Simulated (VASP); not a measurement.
Here is a VASP 6.6.1 calculation.

INCAR

```
SYSTEM = MnHg
PREC     = Accurate       ! precision mode
ENCUT    = 520            ! plane-wave cutoff, eV
EDIFF    = 1E-7           ! SCF threshold, eV
ISMEAR   = -4             ! smearing method
SIGMA    = 0.1            ! smearing width, eV
LREAL    = .False.        ! projectors in reciprocal space
LASPH    = .True.         ! aspherical terms in the spheres
NELM     = 60             ! most SCF steps
ALGO     = Normal         ! electronic algorithm
ISIF     = 2              ! what is computed and relaxed
LWAVE    = .False.        ! write WAVECAR
LCHARG   = .False.        ! write CHGCAR
GGA      = PE             ! functional
NBANDS   = 20             ! bands
```

The input KPOINTS:

```
regular mesh
0
Gamma
  10 10 10
  0 0 0
```

The input POSCAR:

```
MnHg
1.0
    3.2588027028      0.0000000000      0.0000000000
    0.0000000000      3.2588027028      0.0000000000
    0.0000000000      0.0000000000      3.2588027028
Mn Hg
1 1
Direct
    0.5000000000      0.5000000000      0.5000000000
    0.0000000000      0.0000000000      0.0000000000
```

Potentials or basis: VASP PAW PBE potentials, release 64 (Mn_pv, Hg).

Launch:

```sh
$ cat potpaw_PBE.64/Mn_pv/POTCAR potpaw_PBE.64/Hg/POTCAR > POTCAR
$ mpirun -np 1 vasp_std > vasp.out
```

Predict the band gap on the k mesh.

zero (an odd number of electrons rules out a gap without spin polarisation).

Predict the pressure.

-10.7 GPa.

Caveat: the cell stands under tension; spin-orbit coupling is left out, which moves the levels of the heavy elements; the run has no spin polarisation; tetrahedron occupations give inexact forces and stress in metals. Spin polarisation is off, so any magnetic state and its effect on volume and gap are missing.

Time and hardware: the PBE single point behind this (2 atoms in its input) took 28 s (wall time) on one MPI rank of Intel Xeon 8259CL. The host was shared, so the time is rough.
